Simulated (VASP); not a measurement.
NiO:

```
CELL_PARAMETERS angstrom
0.00000 2.08590 2.08590
2.08590 0.00000 2.08590
2.08590 2.08590 0.00000
ATOMIC_POSITIONS crystal
Ni 0.00000 0.00000 0.00000
O 0.50000 0.50000 0.50000
```

Base run:

```yaml
Program: VASP 6.6.1
Functional: PBE
Potentials_or_basis: VASP PAW PBE potentials, release 64 (Ni, O)
Cutoff: 600 eV
k_mesh: 9 × 9 × 9
Occupations: methfessel-paxton, width 0.1 eV
Spin: collinear spin, ferromagnetic start
Starting_moments: "[1.59, 0.32] μB"
Fixed_moment: 1.8 μB
```

Its results: pressure 6.0 GPa; site moments Ni +1.47; O +0.28 μB.

**Question.** After a change of settings the same cell gave: pressure -1.6 GPa; site moments Ni +0.25; O +0.04 μB. Which change was it?
A. fixed moment from 1.8 μB to 0.3 μB; moments at the start from [1.59, 0.32] to [0.27, 0.05]
B. fixed moment from 1.8 μB to 1.5 μB; moments at the start from [1.59, 0.32] to [1.36, 0.24]
C. fixed moment from 1.8 μB to 0.9 μB; moments at the start from [1.59, 0.32] to [0.84, 0.11]
D. fixed moment from 1.8 μB to 1.2 μB; moments at the start from [1.59, 0.32] to [1.1, 0.17]

**Answer.** A.

Caveats: the total moment is fixed, so each spin has its own Fermi level and the state may be an excited one; the cell stands under pressure (at least some runs); a cell with one magnetic atom can't hold antiferromagnetic order, which such compounds often take (at least some runs).

Cost: 5 timed runs behind this (PBE single point; inputs of 2 atoms) needed 12 to 37 s of wall time each (median 30 s), on one MPI rank of Intel Xeon (Emerald Rapids) or Intel Xeon 8481C. Launch command: `mpirun -np 1 vasp_std > vasp.out`. The hosts were shared with other jobs, which can slow a run.
